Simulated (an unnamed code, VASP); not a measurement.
**NbCrCl in VASP and in the unnamed code**

```
Nb Cr Cl
1.0
     3.24138    0.00000    0.00000
     0.00000    3.24138    0.00000
     0.00000    0.00000   10.93459
Nb Cr Cl
2 2 2
Direct
  0.50000 0.00000 0.19612
  0.00000 0.50000 0.80388
  0.50000 0.50000 0.00000
  0.00000 0.00000 0.00000
  0.00000 0.50000 0.32575
  0.50000 0.00000 0.67425
```

Change from the starting cell: species swapped into the CeTiGe type (P4/nmm, No. 129).

Alike in both runs: task relaxation of cell and atoms; functional PBE; k mesh 12 × 12 × 4; occupations gaussian, width 0.1 eV; no spin polarisation.

|  | VASP | unnamed code |
| --- | --- | --- |
| version | VASP 6.6.1 | unnamed code |
| potentials or method | VASP PAW PBE potentials, release 64 (Nb_sv, Cr_pv, Cl) | scalar-relativistic, plane waves, PAW |
| plane-wave cutoff (eV) | 600 | 420 |
| valence electrons in the cell | 64 | 68 |

```csv
,VASP,unnamed code,unnamed code less VASP
"gap on the k mesh at the Fermi level, each at its own relaxed structure (eV)",none,none,-
relaxed volume (Å³/atom),19.09,19.42,+0.326
relaxed length of the cell vector where the two differ most in proportion (Å),10.896,11.074,+0.1773
```

A gap of «none» marks a metal or a gap that the smearing closes. VASP's potentials hold 64 valence electrons a cell and the unnamed code's 68, so a difference there can come from the potentials and not from the codes.

Run times:

|  | VASP | unnamed code |
| --- | --- | --- |
| wall time | not given | 6.3 min |
| run on | 1 core | 1 thread |
| processor | Intel Xeon 8259CL | Arm Neoverse N1 |
| launch command | `mpirun -np 1 vasp_std > vasp.out` | `dft run input.yaml --threads 1 --pin off --max-ram 2560MiB --backend cpu --events-out ev --progress --plain --runs-dir out` |

Each run was timed once on a host shared with other jobs, which can slow it. The unnamed code's time covers its whole relaxation, of 7 steps. The unnamed code was a development build.
